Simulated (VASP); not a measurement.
# MoS2 in VASP: further runs

MoS2 is run at these levels: PBE; tasks: single point.

Program: VASP 6.6.1. These are calculated values, not measurements. Logs are shortened: lines on timing, memory, paths and dates and some standing lists are left out, and cuts for length are marked.

## 1. The cell of the first run

The cell holds a slab with vacuum, 3 atoms: a = 3.214 Å, b = 3.214 Å, c = 30.103 Å, α = 90.00°, β = 90.00°, γ = 120.00°.

## 2. Single point, PBE, non-collinear spin, zero start, spin-orbit coupling

File INCAR:

```
ALGO = Normal
DIPOL = 0.5 0.5 0.299
EDIFF = 1E-6
ENCUT = 520
GGA = PE
GGA_COMPAT = False
IDIPOL = 3
ISIF = 2
ISMEAR = -1
LASPH = True
LCHARG = False
LDIPOL = True
LMAXMIX = 4
LNONCOLLINEAR = True
LORBIT = 11
LORBMOM = True
LREAL = False
LSORBIT = True
LWAVE = False
MAGMOM = 0 0 0 0 0 0 0 0 0
NBANDS = 39
NELM = 150
PREC = Accurate
SIGMA = 0.02
```

File KPOINTS:

```
k-points
0
Gamma
  9 9 1
```

File POSCAR:

```
MoS2
1.0
    3.2137650255      0.0000000000      0.0000000000
   -1.6068825128      2.7832021538      0.0000000000
    0.0000000000      0.0000000000     30.1028110312
Mo S
1 2
Direct
    0.0000000000      0.0000000000      0.2989754010
    0.3333333333      0.6666666667      0.3506585533
    0.6666666667      0.3333333333      0.2472922487
```

Potentials or basis: VASP PAW PBE potentials, release 64 (Mo_sv, S).

On the command line:

```bash
cat potpaw_PBE.64/Mo_sv/POTCAR potpaw_PBE.64/S/POTCAR > POTCAR
mpirun -np 1 vasp_ncl > vasp.out
```

OUTCAR:

```text
EDIFF = 1E-6
   ENCUT = 520
   GGA = PE
   ISIF = 2
   ISMEAR = -1
   LASPH = True
   LNONCOLLINEAR = True
   LORBIT = 11
   LREAL = False
   LSORBIT = True
   NELM = 150
   PREC = Accurate

 ion  position               nearest neighbor table
   1  0.000  0.000  0.299-   2 2.42   3 2.42   2 2.42   3 2.42   3 2.42   2 2.42
   2  0.333  0.667  0.351-   1 2.42   1 2.42   1 2.42
   3  0.667  0.333  0.247-   1 2.42   1 2.42   1 2.42

  LATTYP: Found a hexagonal cell.
 ALAT       =     3.2137650255
 C/A-ratio  =     9.3668363407

  Lattice vectors:

 A1 = (   3.2137650255,   0.0000000000,   0.0000000000)
 A2 = (  -1.6068825128,   2.7832021538,   0.0000000000)
 A3 = (   0.0000000000,   0.0000000000,  30.1028110312)

Analysis of symmetry for initial positions (statically):
=====================================================================
 Subroutine PRICEL returns:
 Original cell was already a primitive cell.

 Routine SETGRP: Setting up the symmetry group for a
 hexagonal supercell.

 Subroutine GETGRP returns: Found 12 space group operations
 (whereof  6 operations were pure point group operations)
 out of a pool of 24 trial point group operations.

The static configuration has the point symmetry C_3v.
 The point group associated with its full space group is D_3d.

Analysis of symmetry for dynamics (positions and initial velocities):
=====================================================================
 Subroutine PRICEL returns:
 Original cell was already a primitive cell.

 Routine SETGRP: Setting up the symmetry group for a
 hexagonal supercell.

 Subroutine GETGRP returns: Found 12 space group operations
 (whereof  6 operations were pure point group operations)
 out of a pool of 24 trial point group operations.

The dynamic configuration has the point symmetry C_3v.
 The point group associated with its full space group is D_3d.

Analysis of structural, dynamic, and magnetic symmetry:
=====================================================================
 Subroutine PRICEL returns:
 Original cell was already a primitive cell.

 Routine SETGRP: Setting up the symmetry group for a
 hexagonal supercell.

 Subroutine GETGRP returns: Found 12 space group operations
 (whereof  6 operations were pure point group operations)
 out of a pool of 24 trial point group operations.

The overall configuration has the point symmetry C_3v.
 The point group associated with its full space group is D_3d.

[... 666 lines left out ...]
     -0.00000      1.85547     10.55581        -0.000000      0.000000      0.261571
      1.60688      0.92773      7.44419         0.000000     -0.000000     -0.261571
 -----------------------------------------------------------------------------------
    total drift:                                0.000000     -0.000000      0.000051

  FREE ENERGIE OF THE ION-ELECTRON SYSTEM (eV)
  ---------------------------------------------------
  free  energy   TOTEN  =       -21.1138910997 eV

  energy  without entropy=      -21.1138614674  energy(sigma->0) =      -21.11387628

 vacuum level on the upper side and lower side of the slab         2.550         2.550

 orbital moment (x)

 # of ion     p       d       tot
 ----------------------------------------
  1         0.000  -0.000  -0.000
  2        -0.000   0.000  -0.000
  3        -0.000   0.000  -0.000
 ----------------------------------------
           -0.000  -0.000  -0.000

 orbital moment (y)

 # of ion     p       d       tot
 ----------------------------------------
  1        -0.000  -0.000  -0.000
  2         0.000   0.000   0.000
  3         0.000   0.000   0.000
 ----------------------------------------
            0.000  -0.000  -0.000

 orbital moment (z)

 # of ion     p       d       tot
 ----------------------------------------
  1         0.000   0.000   0.000
  2         0.000   0.000   0.000
  3         0.000   0.000   0.000
 ----------------------------------------
            0.000   0.000   0.000

 Spin-Orbit-Coupling matrix elements

 Ion:    1  E_soc:     -0.1963627
 l=   1
     0.0000000    -0.0294031    -0.0292549
    -0.0294031     0.0000000    -0.0294031
    -0.0292549    -0.0294031     0.0000000
 l=   2
     0.0000000    -0.0005412     0.0000000    -0.0005412    -0.0031222
    -0.0005412     0.0000000    -0.0022149    -0.0004037    -0.0005412
     0.0000000    -0.0022149     0.0000000    -0.0022149     0.0000000
    -0.0005412    -0.0004037    -0.0022149     0.0000000    -0.0005412
    -0.0031222    -0.0005412     0.0000000    -0.0005412     0.0000000
 l=   3
     0.0000000     0.0000000     0.0000000     0.0000000     0.0000000     0.0000000     0.0000000
     0.0000000     0.0000000     0.0000000     0.0000000     0.0000000     0.0000000     0.0000000
     0.0000000     0.0000000     0.0000000     0.0000000     0.0000000     0.0000000     0.0000000
     0.0000000     0.0000000     0.0000000     0.0000000     0.0000000     0.0000000     0.0000000
[... 29 lines left out ...]
 l=   2
     0.0000000     0.0000000     0.0000000     0.0000000     0.0000000
     0.0000000     0.0000000     0.0000000     0.0000000     0.0000000
     0.0000000     0.0000000     0.0000000     0.0000000     0.0000000
     0.0000000     0.0000000     0.0000000     0.0000000     0.0000000
     0.0000000     0.0000000     0.0000000     0.0000000     0.0000000
 l=   3
     0.0000000     0.0000000     0.0000000     0.0000000     0.0000000     0.0000000     0.0000000
     0.0000000     0.0000000     0.0000000     0.0000000     0.0000000     0.0000000     0.0000000
     0.0000000     0.0000000     0.0000000     0.0000000     0.0000000     0.0000000     0.0000000
     0.0000000     0.0000000     0.0000000     0.0000000     0.0000000     0.0000000     0.0000000
     0.0000000     0.0000000     0.0000000     0.0000000     0.0000000     0.0000000     0.0000000
     0.0000000     0.0000000     0.0000000     0.0000000     0.0000000     0.0000000     0.0000000
     0.0000000     0.0000000     0.0000000     0.0000000     0.0000000     0.0000000     0.0000000

 total charge

# of ion       s       p       d       tot
------------------------------------------
    1        2.291   6.215   3.884  12.390
    2        1.364   2.326   0.000   3.691
    3        1.364   2.326   0.000   3.691
--------------------------------------------------
tot          5.020  10.867   3.884  19.771

 magnetization (x)

# of ion       s       p       d       tot
------------------------------------------
    1        0.000  -0.000   0.000  -0.000
    2        0.000   0.000   0.000   0.000
    3        0.000   0.000   0.000   0.000
--------------------------------------------------
tot          0.000   0.000   0.000   0.000

 magnetization (y)

# of ion       s       p       d       tot
------------------------------------------
    1       -0.000   0.000   0.000   0.000
    2        0.000   0.000   0.000   0.000
    3        0.000   0.000   0.000   0.000
--------------------------------------------------
tot         -0.000   0.000   0.000   0.000

 magnetization (z)

# of ion       s       p       d       tot
------------------------------------------
    1        0.000   0.000  -0.000  -0.000
    2        0.000   0.000   0.000   0.000
    3        0.000   0.000   0.000   0.000
--------------------------------------------------
tot          0.000   0.000  -0.000   0.000
```

OSZICAR:

```text
N       E                     dE             d eps       ncg     rms          rms(c)
DAV:   1     0.221288497467E+03    0.22129E+03   -0.11797E+04  1144   0.999E+02
DAV:   2     0.479262038934E+00   -0.22081E+03   -0.21369E+03  1365   0.239E+02
[... 18 lines left out ...]
DAV:  21    -0.211138777008E+02   -0.73790E-05   -0.25250E-07   837   0.181E-03    0.713E-04
DAV:  22    -0.211138841646E+02   -0.64638E-05   -0.14410E-07   749   0.952E-04    0.772E-04
DAV:  23    -0.211138872989E+02   -0.31343E-05   -0.53328E-08   737   0.720E-04    0.299E-04
DAV:  24    -0.211138893860E+02   -0.20871E-05   -0.36950E-08   702   0.530E-04    0.101E-04
DAV:  25    -0.211138907320E+02   -0.13460E-05   -0.27745E-08   680   0.396E-04    0.129E-04
DAV:  26    -0.211138910997E+02   -0.36775E-06   -0.29354E-09   678   0.193E-04
   1 F= -.21113891E+02 E0= -.21113876E+02  d E =-.296323E-04  mag=    -0.0000    -0.0000    -0.0000
```

Wall time 12 min (1 thread of Oxide Virtual Turin-like, shared host); peak memory 0.91 GiB.

What came out:

| Quantity | Value |
| --- | --- |
| Free energy | -21.1139 eV |
| Largest force | 0.262 eV/Å |
| Net moment | 0.00 μB per cell |
| Valence electrons inside the program's atomic spheres | Mo 12.39; S 3.69 |

Forces on the atoms (eV/Å):
```
Mo   0.000  0.000  0.000
S    0.000  0.000  0.262
S    0.000  0.000 -0.262
```

Moments on the atoms (μB; x, y, z):
```
Mo  0.00 0.00 0.00
S   0.00 0.00 0.00
S   0.00 0.00 0.00
```

## 3. Single point, PBE, non-collinear spin, zero start, spin-orbit coupling

File INCAR:

```
SYSTEM = MoS2
  PREC = Accurate
  ENCUT = 520
  EDIFF = 1E-7
  ISMEAR = -1
  SIGMA = 0.02
  LREAL = .False.
  LASPH = .True.
  NELM = 150
  ALGO = Normal
  ISIF = 2
  LWAVE = .False.
  LCHARG = .True.
  MAGMOM = 0 0 0 0 0 0 0 0 0
  LORBIT = 11
  LSORBIT = .True.
  GGA_COMPAT = .False.
  LORBMOM = .True.
  LMAXMIX = 4
  LDIPOL = .True.
  IDIPOL = 3
  DIPOL = 0.5 0.5 0.299
  GGA = PE
  LVHAR = .True.
  LVACPOTAV = .True.
  NBANDS = 39
```

File KPOINTS:

```
regular mesh
0
Gamma
  9 9 1
  0 0 0
```

POSCAR is that of step 2.

Potentials or basis: VASP PAW PBE potentials, release 64 (Mo_sv, S).

On the command line:

```bash
cat potpaw_PBE.64/Mo_sv/POTCAR potpaw_PBE.64/S/POTCAR > POTCAR
mpirun -np 1 vasp_ncl > vasp.out
```

It took 15 min on 1 thread of Oxide Virtual Turin-like, shared host; peak memory 0.95 GiB.

Results (log left out):

| Property | Result |
| --- | --- |
| Free energy | -21.1139 eV |
| Largest force | 0.262 eV/Å |
| Net moment | 0.00 μB per cell |
| Valence electrons inside the program's atomic spheres | Mo 12.39; S 3.69 |
| Work function of the upper face | 5.14 eV |
| Work function of the lower face | 5.14 eV |

Forces in eV/Å, atoms in the order of the input:
```
Mo   0.000  0.000  0.000
S    0.000  0.000  0.262
S    0.000  0.000 -0.262
```

Moments on the atoms (μB; x, y, z):
```
Mo  0.00 0.00 0.00
S   0.00 0.00 0.00
S   0.00 0.00 0.00
```
